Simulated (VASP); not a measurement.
Sn, 2 atoms in the cell. Symmetry: I4_1/amd, No. 141, tetragonal system. The conventional cell has a = 4.452 Å, b = 4.452 Å, c = 6.686 Å, α = 90.00°, β = 90.00°, γ = 90.00°. Sn (site symmetry -4m2) has 4 Sn at 2.78 Å within 3.7 Å.  This cell differs from its parent crystal: strain -0.030 along x and y, +0.030 along z.

| Property | Result |
| --- | --- |
| Program | VASP 6.6.1 |
| Task | single point |
| Functional | r2SCAN |
| Potentials or basis | VASP PAW PBE potentials, release 64 (Sn_d) |
| Cutoff | 550 eV |
| k mesh | 12 × 12 × 12 |
| Occupations | gaussian, width 0.15 eV |
| Spin | no spin polarisation |
| Dipole correction | no |
| Further INCAR settings | ALGO = Normal; EDIFF = 1e-06; NBANDS = 21 |

Potentials or basis: VASP PAW PBE potentials, release 64 (Sn_d).

Command:

```sh
$ cat potpaw_PBE.64/Sn_d/POTCAR > POTCAR
$ cp INCAR.step1 INCAR
$ mpirun -np 1 vasp_std > vasp.out
$ cp INCAR.step2 INCAR
$ mpirun -np 1 vasp_std > vasp.out
```

Hardware: 1 thread of Oxide Virtual Turin-like Processor (shared host).

**Question.** How long does it take, and how much memory?

**Answer.** It took 17 min on 1 thread of Oxide Virtual Turin-like Processor, with other jobs on the host, peak memory 0.31 GiB. Counts: k points 163.
